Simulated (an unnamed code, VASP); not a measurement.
# Two plane-wave programs on HfN

The input INCAR:

```
SYSTEM = HfN
PREC = Accurate
ENCUT = 520
EDIFF = 1E-6
ISMEAR = 0
SIGMA = 0.05
LREAL = .False.
LASPH = .True.
NELM = 80
ALGO = Normal
ISIF = 2
LWAVE = .False.
LCHARG = .True.
GGA = PE
LELF = .True.
LVHAR = .True.
NBANDS = 23
```

KPOINTS

```
Automatic mesh
0
Gamma
  10 10 8
  0 0 0
```

POSCAR

```
HfN
1.0
    3.8567057347      0.0000000000      0.0000000000
    0.0000000000      3.8567057347      0.0000000000
    0.0000000000      0.0000000000      4.8184718836
Hf N
2 2
Direct
    0.5000000000      0.0000000000      0.1768716561
    0.0000000000      0.5000000000      0.8231283439
    0.0000000000      0.0000000000      0.0000000000
    0.5000000000      0.5000000000      0.0000000000
```

Input for the unnamed code:

```yaml
crystal:
  lattice:
    - [3.8567057347, 0.0, 0.0]
    - [0.0, 3.8567057347, 0.0]
    - [0.0, 0.0, 4.8184718836]
  atoms:
    - { symbol: Hf, position: [0.5, 0.0, 0.1768716561] }
    - { symbol: Hf, position: [0.0, 0.5, 0.8231283439] }
    - { symbol: "N", position: [0.0, 0.0, 0.0] }
    - { symbol: "N", position: [0.5, 0.5, 0.0] }
basis:
  ecutwfc: "33.1 Ry"
  ecutrho_ratio: 4
kpoints:
  mp_grid: { grid: [10, 10, 8] }
hamiltonian:
  xc: pbe
scf:
  occupations: { method: gaussian, width: 0.05 }
  initial_density: { chi_scale: 0.1 }
output:
  forces: true
  stress: true
```

Alike in both runs: task single point; functional PBE; k mesh 10 × 10 × 8; occupations gaussian, width 0.05 eV; no spin polarisation.

|  | VASP | unnamed code |
| --- | --- | --- |
| version | VASP 6.6.1 | unnamed code |
| potentials or method | VASP PAW PBE potentials, release 64 (Hf_pv, N) | scalar-relativistic, plane waves, PAW |
| plane-wave cutoff (eV) | 520 | 450 |
| valence electrons in the cell | 30 | 62 |

The unnamed code gave:

```
pressure (GPa)                                                : 0.0
traceless stress, the component that is largest in VASP (GPa) : 0.02
rms of the force components (eV/Å)                            : 0.000
```

Q: Estimate VASP's values.

A: Pressure (GPa): -1.3; traceless stress, the component that is largest in VASP (GPa): 0.56; rms of the force components (eV/Å): 0.075.

Atom by atom the forces differ by 0.074 eV/Å (rms over components). VASP's potentials hold 30 valence electrons a cell and the unnamed code's 62, so a difference there can come from the potentials and not from the codes.

Spin-orbit coupling is off throughout.

Time and hardware:

- unnamed code: 11 s of wall time on 2 threads of an Arm Neoverse V2, started by `dft run input.yaml --threads 2 --pin off --max-ram 2662MiB --backend cpu --events-out ev --progress --plain --runs-dir out`.

Each run was timed once on a host shared with other jobs, which can slow it. A time includes anything else that the run computed. The unnamed code was a development build.
